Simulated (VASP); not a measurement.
# SnTe (Fmm2) in VASP: single point with LDA

Aim: the single point of SnTe with LDA.

Program: VASP 6.6.1. These are calculated values, not measurements. Logs are shortened: lines on timing, memory, paths and dates and some standing lists are left out, and cuts for length are marked.

## (1) The cell of the first run

It takes space group Fmm2 (No. 42, orthorhombic). The conventional cell has a = 6.164 Å, b = 6.382 Å, c = 6.164 Å, α = 90.00°, β = 90.00°, γ = 90.00°. Sn (site symmetry mm2) has 6 Te at 2.97 to 3.19 Å within 3.9 Å. Within 3.9 Å of Te (site symmetry mm2) lie 6 Sn at 2.97 to 3.19 Å.

## (2) Single point, LDA (atoms displaced along a vibrational mode, the cell strained)

INCAR reads:

```
SYSTEM = SnTe
  ALGO = Normal
  EDIFF = 1E-6
  ENCUT = 520
  ISIF = 2
  ISMEAR = 0
  LASPH = .TRUE.
  LCHARG = .TRUE.
  LELF = .TRUE.
  LREAL = .FALSE.
  LVHAR = .TRUE.
  LWAVE = .FALSE.
  NBANDS = 17
  NELM = 80
  PREC = Accurate
  SIGMA = 0.03
```

KPOINTS reads:

```
k-points
0
G
  10 10 10
  0 0 0
```

POSCAR reads:

```
SnTe
1.0
    0.0000000000      3.0822275710      3.1912212004
    3.0822275710      0.0000000000      3.1912212004
    3.0822275710      3.0822275710      0.0000000000
Sn Te
1 1
Direct
    0.0090907377     -0.0090907377     -0.0090907377
    0.4915426217      0.5084573783      0.5084573783
```

Potentials or basis: VASP PAW LDA potentials, release 64 (Sn_d, Te).

Started as:

```console
> cat potpaw_LDA.64/Sn_d/POTCAR potpaw_LDA.64/Te/POTCAR > POTCAR
> mpirun -np 1 vasp_std > vasp.out
```

OUTCAR:

```text
SYSTEM = SnTe
   EDIFF = 1E-6
   ENCUT = 520
   ISIF = 2
   ISMEAR = 0
   LASPH = .TRUE.
   LREAL = .FALSE.
   NELM = 80
   PREC = Accurate

 ion  position               nearest neighbor table
   1  0.009  0.991  0.991-   2 2.97   2 3.08   2 3.08   2 3.19   2 3.19   2 3.19
   2  0.492  0.508  0.508-   1 2.97   1 3.08   1 3.08   1 3.19   1 3.19   1 3.19

  LATTYP: Found a body centered tetragonal cell.
 ALAT       =     4.3589280332
 C/A-ratio  =     1.4642229356

  Lattice vectors:

 A1 = (  -3.0822275710,   0.0000000000,   3.1912212004)
 A2 = (   3.0822275710,   0.0000000000,   3.1912212004)
 A3 = (   0.0000000000,   3.0822275710,  -3.1912212004)

Analysis of symmetry for initial positions (statically):
=====================================================================
 Subroutine PRICEL returns:
 Original cell was already a primitive cell.

 Routine SETGRP: Setting up the symmetry group for a
 body centered tetragonal supercell.

 Subroutine GETGRP returns: Found  4 space group operations
 (whereof  4 operations were pure point group operations)
 out of a pool of 16 trial point group operations.

The static configuration has the point symmetry C_2v.

Analysis of symmetry for dynamics (positions and initial velocities):
=====================================================================
 Subroutine PRICEL returns:
 Original cell was already a primitive cell.

 Routine SETGRP: Setting up the symmetry group for a
 body centered tetragonal supercell.

 Subroutine GETGRP returns: Found  4 space group operations
 (whereof  4 operations were pure point group operations)
 out of a pool of 16 trial point group operations.

The dynamic configuration has the point symmetry C_2v.

 Subroutine INISYM returns: Found  4 space group operations
 (whereof  4 operations are pure point group operations),
 and found     1 'primitive' translations

----------------------------------------------------------------------------------------

                                     Primitive cell

  volume of cell :      60.6340

  direct lattice vectors                    reciprocal lattice vectors
     0.000000000  3.082227571  3.191221200    -0.162220339  0.162220339  0.156679832
     3.082227571  0.000000000  3.191221200     0.162220339 -0.162220339  0.156679832
     3.082227571  3.082227571  0.000000000     0.162220339  0.162220339 -0.156679832

  length of vectors
     4.436667618  4.436667618  4.358928033     0.277811890  0.277811890  0.277811890

  position of ions in fractional coordinates (direct lattice)
     0.009090738  0.990909262  0.990909262
     0.491542622  0.508457378  0.508457378

  ion indices of the primitive-cell ions
   primitive index   ion index
                 1           1
                 2           2

----------------------------------------------------------------------------------------

 KPOINTS: k-points

Automatic generation of k-mesh.
 Grid dimensions read from file:
 generate k-points for:   10   10   10

 Generating k-lattice:

  Cartesian coordinates                     Fractional coordinates (reciprocal lattice)
    -0.016222034  0.016222034  0.015667983     0.100000000  0.000000000  0.000000000
     0.016222034 -0.016222034  0.015667983     0.000000000  0.100000000  0.000000000
     0.016222034  0.016222034 -0.015667983     0.000000000  0.000000000  0.100000000

  Length of vectors
     0.027781189  0.027781189  0.027781189

  Shift w.r.t. Gamma in fractional coordinates (k-lattice)
     0.000000000  0.000000000  0.000000000

 Subroutine IBZKPT returns following result:
 ===========================================

 Found    171 irreducible k-points:

 Following reciprocal coordinates:
            Coordinates               Weight
  0.000000  0.000000  0.000000      1.000000
  0.100000 -0.000000  0.000000      8.000000
  0.200000 -0.000000  0.000000      8.000000
  0.300000 -0.000000  0.000000      8.000000
  0.400000 -0.000000  0.000000      8.000000
  0.500000 -0.000000  0.000000      4.000000
[... 16 lines left out ...]
  0.300000  0.300000  0.000000      2.000000
  0.400000  0.300000  0.000000      8.000000
 [... further k-points ...]
   k-points           NKPTS =    171   k-points in BZ     NKDIM =    171   number of bands    NBANDS=     17
   number of dos      NEDOS =    301   number of ions     NIONS =      2
   total plane-waves  NPLWV =  41472
   dimension x,y,z NGX =    36 NGY =   36 NGZ =   32
   dimension x,y,z NGXF=    72 NGYF=   72 NGZF=   64
   ions per type =               1   1
   NGX,Y,Z   is equivalent  to a cutoff of  13.49, 13.49, 12.20 a.u.
   NGXF,Y,Z  is equivalent  to a cutoff of  26.98, 26.98, 24.41 a.u.
 SYSTEM =  SnTe
   PREC   = accura    normal or accurate (medium, high low for compatibility)
   ISTART =      0    job   : 0-new  1-cont  2-samecut
   ICHARG =      2    charge: 1-file 2-atom 10-const
   ISPIN  =      1    spin polarized calculation?
   LNONCOLLINEAR =      F non collinear calculations
   LSORBIT =      F    spin-orbit coupling
   LASPH  =      T    aspherical Exc in radial PAW
   ENCUT  =  520.0 eV  38.22 Ry    6.18 a.u.   8.25  8.25  8.10*2*pi/ulx,y,z
   NELM   =     80;   NELMIN=  2; NELMDL= -5     # of ELM steps
   EDIFF  = 0.1E-05   stopping-criterion for ELM
   LREAL  =      F    real-space projection
   EDIFFG = 0.1E-04   stopping-criterion for IOM
   NSW    =      0    number of steps for IOM
   IBRION =     -1    ionic relax: 0-MD 1-quasi-New 2-CG
   NFREE  =      0    steps in history (QN), initial steepest desc. (CG)
   ISIF   =      2    stress and relaxation
   ISYM   =      2    0-nonsym 1-usesym 2-fastsym
   POTIM  = 0.5000    time-step for ionic-motion
   TEBEG  =    0.0;   TEEND  =   0.0 temperature during run
   PSTRESS=    0.0 pullay stress
   NELECT =      20.0000    total number of electrons
   NUPDOWN=      -1.0000    fix difference up-down
   EMIN   =  10.00;   EMAX   =-10.00  energy-range for DOS
   EFERMI =   0.00;   METHOD = LEGACY
   ISMEAR =     0;   SIGMA  =   0.03  broadening in eV -4-tet -1-fermi 0-gaus
   EFERMI_NEDOS =   21; number of points for ismear=-14 and -15
   IALGO  =     38    algorithm
   IMIX   =      4    mixing-type and parameters
     AMIX     =   0.40;   BMIX     =  1.00
     AMIX_MAG =   1.60;   BMIX_MAG =  1.00
  volume/ion in A,a.u.               =      30.32       204.59
  Fermi-wavevector in a.u.,A,eV,Ry     =   1.131131  2.137527 17.408060  1.279456
  Thomas-Fermi vector in A             =   2.267829
   LORBIT       =      0    0 simple, 1 ext, 2 COOP (PROOUT), +10 PAW based schemes
   GGA     = CA    functional components
   LHFCALC =     F    Hartree Fock is set to
   AEXX    =    0.0000 exact exchange contribution
   IVDW    =     0    specifies the selected vdW correction
   LEPSILON=     F    determine dielectric tensor
   LRPA    =     F    only Hartree local field effects (RPA)
 non-spin polarized calculation
 Gauss-broadening in eV      SIGMA  =   0.03
  energy-cutoff  :      520.00
  volume of cell :       60.63
 maximum number of plane-waves:      1662
 NGX is ok and might be reduce to    36

 number of electron      20.0000000 magnetization

 Free energy of the ion-electron system (eV)
  ---------------------------------------------------
  ext. energy  EPLUGINS =         0.00000000
  ---------------------------------------------------
  free energy    TOTEN  =        -8.80781103 eV

  energy without entropy =       -8.80781103  energy(sigma->0) =       -8.80781103

 E-fermi :   7.1705     XC(G=0):  -9.8727

 val. band max:        6.9767387352   @ k =  -0.2000   0.2000   0.0000
 cond. band min:       7.3244437350   @ k =  -0.4000   0.1000   0.2000
 fundamental gap:      0.3477049997
 Fermi energy:         7.1705039612

 k-point     1 :       0.0000    0.0000    0.0000
  band No.  band energies     occupation
      1     -14.6644      2.00000
      2     -14.6540      2.00000
      3     -14.6507      2.00000
      4     -14.6487      2.00000
      5     -14.6413      2.00000
      6      -5.9377      2.00000
[... 9 lines left out ...]
     16      12.0034      0.00000
     17      13.7885      0.00000

 k-point     2 :       0.1000   -0.0000    0.0000
  band No.  band energies     occupation
      1     -14.6646      2.00000
      2     -14.6546      2.00000
      3     -14.6503      2.00000
      4     -14.6483      2.00000
      5     -14.6407      2.00000
      6      -5.8492      2.00000
[... 9 lines left out ...]
     16      12.1665      0.00000
     17      14.2948      0.00000

 k-point     3 :       0.2000   -0.0000    0.0000
  band No.  band energies     occupation
      1     -14.6655      2.00000
      2     -14.6566      2.00000
      3     -14.6493      2.00000
      4     -14.6468      2.00000
      5     -14.6389      2.00000
      6      -5.5929      2.00000
[... 9 lines left out ...]
     16      12.7124      0.00000
     17      15.6726      0.00000

 k-point     4 :       0.3000   -0.0000    0.0000
  band No.  band energies     occupation
      1     -14.6669      2.00000
      2     -14.6592      2.00000
      3     -14.6484      2.00000
      4     -14.6446      2.00000
      5     -14.6365      2.00000
      6      -5.2048      2.00000
[... 9 lines left out ...]
     16      13.6055      0.00000
     17      17.3073      0.00000
[... 343 lines left out ...]
      1     -14.6663      2.00000
      2     -14.6603      2.00000
      3     -14.6489      2.00000
      4     -14.6452      2.00000
      5     -14.6343      2.00000
      6      -5.0533      2.00000
[... 9 lines left out ...]
     16      14.7760      0.00000
     17      15.6682      0.00000

 k-point    23 :       0.3000    0.3000    0.0000
  band No.  band energies     occupation
      1     -14.6765      2.00000
      2     -14.6509      2.00000
      3     -14.6440      2.00000
      4     -14.6431      2.00000
      5     -14.6411      2.00000
      6      -5.0569      2.00000
[... 9 lines left out ...]
     16      15.5752      0.00000
     17      15.6377      0.00000

 k-point    24 :       0.4000    0.3000    0.0000
  band No.  band energies     occupation
      1     -14.6785      2.00000
      2     -14.6513      2.00000
      3     -14.6438      2.00000
      4     -14.6416      2.00000
      5     -14.6396      2.00000
      6      -4.7733      2.00000
[... 9 lines left out ...]
     16      16.4044      0.00000
     17      16.6939      0.00000

 [... further k-points ...]
[... 5 lines left out ...]
  --------------------------------------------------------------------------------------
  -------------------------------------------------------------------------------------
  Total        0.8244835      0.6846877     -1.0833646      0.0000000      0.0000000      0.0000000
  in kB       21.7859370     18.0920105    -28.6265428      0.0000000      0.0000000      0.0000000
  external PRESSURE =       3.7504682 kB  Pullay stress =       0.0000000 kB

 VOLUME and BASIS-vectors are now :
 -----------------------------------------------------------------------------
  energy-cutoff  :      520.00
  volume of cell :       60.63
      direct lattice vectors                 reciprocal lattice vectors
     0.000000000  3.082227571  3.191221200    -0.162220339  0.162220339  0.156679832
     3.082227571  0.000000000  3.191221200     0.162220339 -0.162220339  0.156679832
     3.082227571  3.082227571  0.000000000     0.162220339  0.162220339 -0.156679832

 POSITION                                       TOTAL-FORCE (eV/Angst)
 -----------------------------------------------------------------------------------
      6.10842      3.08223      3.19122         0.088506      0.000000      0.000000
      3.13436      3.08223      3.19122        -0.088506      0.000000      0.000000
 -----------------------------------------------------------------------------------
    total drift:                                0.000227     -0.000001      0.000012

  FREE ENERGIE OF THE ION-ELECTRON SYSTEM (eV)
  ---------------------------------------------------
  free  energy   TOTEN  =        -8.8078110319 eV

  energy  without entropy=       -8.8078110319  energy(sigma->0) =       -8.80781103
```

It took 90 s on 1 thread of Intel Xeon 6975P-C (Granite Rapids), shared host; peak memory 0.3 GiB.

Results:

```
Free energy            : -8.8078 eV
Pressure               : 0.4 GPa
Largest force          : 0.089 eV/Å
Band gap on the k mesh : 0.35 eV (least direct gap 0.37 eV)
```

Forces on the atoms (eV/Å):
```
Sn   0.089  0.000  0.000
Te  -0.089  0.000  0.000
```

Levels at points of the mesh, in eV from the valence-band top:
| k point | band 7 | band 8 | band 9 | band 10 | band 11 | band 12 | band 13 | band 14 |
| --- | --- | --- | --- | --- | --- | --- | --- | --- |
| (0.00, 0.00, 0.00) | -4.49 | -2.20 | -2.16 | -1.79 | 2.90 | 3.66 | 3.84 | 4.86 |
| (0.50, 0.00, 0.00) | -8.39 | -1.77 | -1.68 | -0.02 | 0.35 | 0.48 | 0.61 | 7.91 |
| (0.50, 0.50, 0.00) | -6.24 | -5.59 | -3.66 | -3.65 | 2.21 | 5.32 | 5.33 | 6.33 |
| (0.50, 0.00, 0.50) | -6.49 | -5.66 | -3.94 | -3.54 | 2.11 | 4.73 | 5.63 | 6.89 |
| (0.00, 0.50, 0.50) | -6.65 | -5.50 | -3.95 | -3.55 | 2.19 | 4.67 | 5.60 | 6.92 |

Caveat: the cell differs from its parent crystal (atoms displaced along a vibrational mode, the cell strained); the stress differs along the axes, from -3 to 2 GPa; semilocal functionals underestimate gaps, and a narrow one can read as zero; spin-orbit coupling is left out, which moves the levels of the heavy elements. A k mesh can miss the band edges.
